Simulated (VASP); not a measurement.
**AlAs: electric field gradients with PBEsol**

AlAs:

```xyz
2
Lattice="0.0000 2.8676 2.8676 2.8676 0.0000 2.8676 2.8676 2.8676 0.0000" Properties=species:S:1:pos:R:3 pbc="T T T"
Al    0.0000    0.0000    0.0000
As    4.3015    4.3015    4.3015
```

```json
{"Program": "VASP 6.6.1", "Task": "electric field gradients", "Functional": "PBEsol", "Potentials or basis": "VASP PAW PBE potentials, release 64 (Al, As)", "Cutoff": "400 eV", "k mesh": "11 × 11 × 11", "Occupations": "fermi-dirac, width 0.05 eV", "Spin": "no spin polarisation", "Dipole correction": "no", "Further INCAR settings": "ALGO = Normal; EDIFF = 1e-08; NBANDS = 11"}
```

```
Pressure                                : -1.9 GPa
Band gap on the k mesh                  : 1.43 eV (least direct gap 1.68 eV)
Largest electric field gradient by atom : under 0.05 V/Å² on every atom
```

Levels at points of the mesh, in eV from the valence-band top:
```
           k point  band 1  band 2  band 3  band 4  band 5  band 6  band 7  band 8  band 9
(0.00, 0.00, 0.00)  -11.67    0.00    0.00    0.00    1.68    4.20    4.20    4.20    8.50
```

Wall time 18 s on 1 thread of AMD EPYC 7R43 64-Core Processor (Zen 3), on a shared host, peak memory 0.13 GiB.

Caveat: the PAW data sets were made with another functional, which shifts forces and pressure a little; an odd mesh through Γ misses points on the zone boundary, where band edges can lie.
